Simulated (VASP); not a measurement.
# Mg in VASP: further runs, part 2 of 2

VASP 6.6.1. The steps go on from the part before.

## Step 3: Single point, PBEsol (23.90 Å³/atom)

This run uses another cell than the first one, of 23.90 Å³/atom.

File INCAR:

```
SYSTEM = Mg
PREC = Accurate
ENCUT = 520
EDIFF = 1E-6
ISMEAR = -1
SIGMA = 0.05
LREAL = .False.
LASPH = .True.
NELM = 60
ALGO = Normal
ISIF = 2
LWAVE = .False.
LCHARG = .True.
GGA = PS
LELF = .True.
LVHAR = .True.
NBANDS = 12
```

File KPOINTS:

```
Automatic mesh
0
Gamma
  10 10 3
  0 0 0
```

File POSCAR:

```
Mg
1.0
    3.2391326931      0.0000000000      0.0000000000
   -1.6195663465      2.8051711984      0.0000000000
    0.0000000000      0.0000000000     10.5212440182
Mg
4
Direct
    0.6666666667      0.3333333333      0.7500000000
    0.0000000000      0.0000000000      0.5000000000
    0.3333333333      0.6666666667      0.2500000000
    0.0000000000      0.0000000000      0.0000000000
```

Potentials or basis: VASP PAW PBE potentials, release 64 (Mg).

Run with:

```bash
$ cat potpaw_PBE.64/Mg/POTCAR > POTCAR
$ mpirun -np 1 vasp_std > vasp.out
```

OUTCAR:

```text
SYSTEM = Mg
   PREC = Accurate
   ENCUT = 520
   EDIFF = 1E-6
   ISMEAR = -1
   LREAL = .False.
   LASPH = .True.
   NELM = 60
   ISIF = 2
   GGA = PS

 ion  position               nearest neighbor table
   1  0.667  0.333  0.750-   2 3.23   4 3.23   2 3.23   4 3.23   2 3.23   4 3.23
   2  0.000  0.000  0.500-   1 3.23   3 3.23   3 3.23   1 3.23   1 3.23   3 3.23
   3  0.333  0.667  0.250-   2 3.23   4 3.23   2 3.23   4 3.23   2 3.23   4 3.23
   4  0.000  0.000  0.000-   1 3.23   3 3.23   3 3.23   1 3.23   1 3.23   3 3.23

  LATTYP: Found a hexagonal cell.
 ALAT       =     3.2391326931
 C/A-ratio  =     3.2481670296

  Lattice vectors:

 A1 = (   3.2391326931,   0.0000000000,   0.0000000000)
 A2 = (  -1.6195663465,   2.8051711984,   0.0000000000)
 A3 = (   0.0000000000,   0.0000000000,  10.5212440182)

Analysis of symmetry for initial positions (statically):
=====================================================================
 Subroutine PRICEL returns:
 Original cell was already a primitive cell.

 Routine SETGRP: Setting up the symmetry group for a
 hexagonal supercell.

 Subroutine GETGRP returns: Found 24 space group operations
 (whereof 12 operations were pure point group operations)
[... 188 lines left out ...]
     11      13.1113      0.00000
     12      13.8619      0.00000
[... 331 lines left out ...]
 k-point    24 :       0.4000    0.1000    0.3333
  band No.  band energies     occupation
      1      -0.2810      2.00000
      2       0.1499      2.00000
      3       1.5089      2.00000
      4       1.6757      2.00000
      5       2.2151      1.99127
      6       3.1377      0.00000
      7       3.8058      0.00000
      8       4.9638      0.00000
      9       6.3569      0.00000
     10       7.0281      0.00000
     11       7.5749      0.00000
     12       8.3755      0.00000

 [... further k-points ...]

------------------------ aborting loop because EDIFF is reached ----------------------------------------

  FORCE on cell =-STRESS in cart. coord.  units (eV):
  Direction    XX          YY          ZZ          XY          YZ          ZX
  --------------------------------------------------------------------------------------
  -------------------------------------------------------------------------------------
  Total       -1.2829460     -1.2829460     -0.6971212     -0.0000000      0.0000000      0.0000000
  in kB      -21.5012523    -21.5012523    -11.6832500     -0.0000000      0.0000000      0.0000000
  external PRESSURE =     -18.2285849 kB  Pullay stress =       0.0000000 kB

 VOLUME and BASIS-vectors are now :
 -----------------------------------------------------------------------------
  energy-cutoff  :      520.00
  volume of cell :       95.60
      direct lattice vectors                 reciprocal lattice vectors
     3.239132693  0.000000000  0.000000000     0.308724617  0.178242241  0.000000000
    -1.619566347  2.805171198  0.000000000     0.000000000  0.356484481  0.000000000
     0.000000000  0.000000000 10.521244018     0.000000000  0.000000000  0.095045795

 POSITION                                       TOTAL-FORCE (eV/Angst)
 -----------------------------------------------------------------------------------
      1.61957      0.93506      7.89093         0.000000      0.000000      0.000000
      0.00000      0.00000      5.26062         0.000000      0.000000      0.000000
     -0.00000      1.87011      2.63031        -0.000000      0.000000     -0.000000
      0.00000      0.00000      0.00000         0.000000      0.000000      0.000000
 -----------------------------------------------------------------------------------
    total drift:                                0.000000     -0.000000      0.000000

  FREE ENERGIE OF THE ION-ELECTRON SYSTEM (eV)
  ---------------------------------------------------
  free  energy   TOTEN  =        -6.8451562575 eV

  energy  without entropy=       -6.8284426482  energy(sigma->0) =       -6.83679945
```

OSZICAR:

```text
N       E                     dE             d eps       ncg     rms          rms(c)
DAV:   1     0.154091259095E+01    0.15409E+01   -0.26187E+03   672   0.477E+02
DAV:   2    -0.664972909346E+01   -0.81906E+01   -0.79036E+01   840   0.511E+01
DAV:   3    -0.688418359844E+01   -0.23445E+00   -0.23204E+00   888   0.658E+00
DAV:   4    -0.688558269456E+01   -0.13991E-02   -0.13988E-02   824   0.592E-01
DAV:   5    -0.688559706285E+01   -0.14368E-04   -0.14368E-04   880   0.634E-02    0.134E+00
DAV:   6    -0.686444725762E+01    0.21150E-01   -0.16504E-03   828   0.257E-01    0.852E-01
DAV:   7    -0.684516758981E+01    0.19280E-01   -0.65608E-03   760   0.466E-01    0.426E-02
DAV:   8    -0.684515867045E+01    0.89194E-05   -0.54851E-05   948   0.428E-02    0.763E-03
DAV:   9    -0.684515646835E+01    0.22021E-05   -0.18856E-06   832   0.678E-03    0.742E-04
DAV:  10    -0.684515625751E+01    0.21084E-06   -0.82882E-08   568   0.101E-03
   1 F= -.68451563E+01 E0= -.68367995E+01  d E =-.167136E-01
```

Wall time 18 s (1 thread of AMD EPYC 7R13 (Zen 3), shared host); peak memory 0.17 GiB.

What came out:

* Free energy: -6.8452 eV
* Pressure: -1.8 GPa
* Band gap on the k mesh: zero (bands 4 and 5 overlap by 1.90 eV)

Stress tensor (GPa, compression positive):
```
-2.15  0.00  0.00
 0.00 -2.15  0.00
 0.00  0.00 -1.17
```

Caveat: the PAW data sets were made with another functional, which shifts forces and pressure a little.

## Step 4: Single point, PBEsol (atoms moved at random)

File INCAR:

```
SYSTEM = Mg
ALGO     = Fast           ! electronic algorithm
EDIFF    = 1E-6           ! SCF threshold, eV
ENCUT    = 520            ! plane-wave cutoff, eV
GGA      = PS             ! functional
ISIF     = 2              ! what is computed and relaxed
ISMEAR   = -1             ! smearing method
LASPH    = .True.         ! aspherical terms in the spheres
LCHARG   = .False.        ! write CHGCAR
LREAL    = .False.        ! projectors in reciprocal space
LWAVE    = .False.        ! write WAVECAR
NBANDS   = 12             ! bands
NELM     = 100            ! most SCF steps
PREC     = Accurate       ! precision mode
SIGMA    = 0.05           ! smearing width, eV
```

File KPOINTS:

```
k-points
0
Gamma
  10 10 3
  0 0 0
```

File POSCAR:

```
Mg
1.0
    3.1768261656      0.0000000000      0.0000000000
   -1.5884130828      2.7512121628      0.0000000000
    0.0000000000      0.0000000000     10.3188620100
Mg
4
Direct
    0.6626000000      0.3256080000      0.7473920000
   -0.0059090000     -0.0164410000      0.5014690000
    0.3241570000      0.6757900000      0.2561080000
   -0.0182520000     -0.0028680000      0.0003590000
```

Run with:

```bash
$ cat potpaw_PBE.64/Mg/POTCAR > POTCAR
$ mpirun -np 1 vasp_std > vasp.out
```

It took 76 s on 1 thread of AMD EPYC 7R13 (Zen 3), shared host; peak memory 0.27 GiB.

Results (log left out):

* Free energy: -6.8661 eV
* Pressure: 0.2 GPa
* Largest force: 0.177 eV/Å
* Band gap on the k mesh: zero (bands 4 and 5 overlap by 1.88 eV)

Forces in eV/Å, atoms in the order of the input:
```
Mg  -0.014 -0.005  0.119
Mg  -0.028  0.038  0.013
Mg   0.019 -0.036 -0.172
Mg   0.023  0.004  0.040
```

Stress tensor (GPa, compression positive):
```
-0.06 -0.07 -0.02
-0.07 -0.21  0.01
-0.02  0.01  0.76
```

Levels at points of the mesh, in eV from the Fermi level:
| k point | band 1 | band 2 | band 3 | band 4 | band 5 | band 6 | band 7 | band 8 |
| --- | --- | --- | --- | --- | --- | --- | --- | --- |
| (0.00, 0.00, 0.00) | -7.11 | -5.71 | -5.69 | -1.82 | -1.34 | 4.97 | 4.98 | 10.95 |
| (0.50, 0.00, 0.00) | -2.27 | -2.26 | -1.19 | -1.16 | -0.61 | -0.58 | 2.67 | 2.85 |
| (0.00, 0.50, 0.00) | -2.27 | -2.25 | -1.19 | -1.16 | -0.62 | -0.58 | 2.67 | 2.85 |
| (0.50, 0.50, 0.00) | -2.27 | -2.26 | -1.20 | -1.18 | -0.60 | -0.56 | 2.69 | 2.83 |

Caveat: the cell differs from its parent crystal (atoms moved at random); the PAW data sets were made with another functional, which shifts forces and pressure a little.

## Step 5: The runs side by side

| cell | gap on the mesh (eV) | pressure (GPa) |
| --- | --- | --- |
| a = 3.219, b = 3.219, c = 10.455 Å, angles 90.0, 90.0, 120.0°, 4 atoms, atomic positions A | none | -1.2 |
| a = 3.239, b = 3.239, c = 10.521 Å, angles 90.0, 90.0, 120.0°, 4 atoms, atomic positions A | none | -1.8 |
| a = 3.177, b = 3.177, c = 10.319 Å, angles 90.0, 90.0, 120.0°, 4 atoms, atomic positions B | none | 0.2 |

Alike in all rows: task single point; level PBEsol; potentials or basis VASP PAW PBE potentials, release 64 (Mg); no spin polarisation; k mesh 10 × 10 × 3; cutoff (eV) 520; smearing fermi-dirac 0.05 eV.

Caveats: the PAW data sets were made with another functional, which shifts forces and pressure a little.

Absolute energies hang on the potentials; compare differences alone.
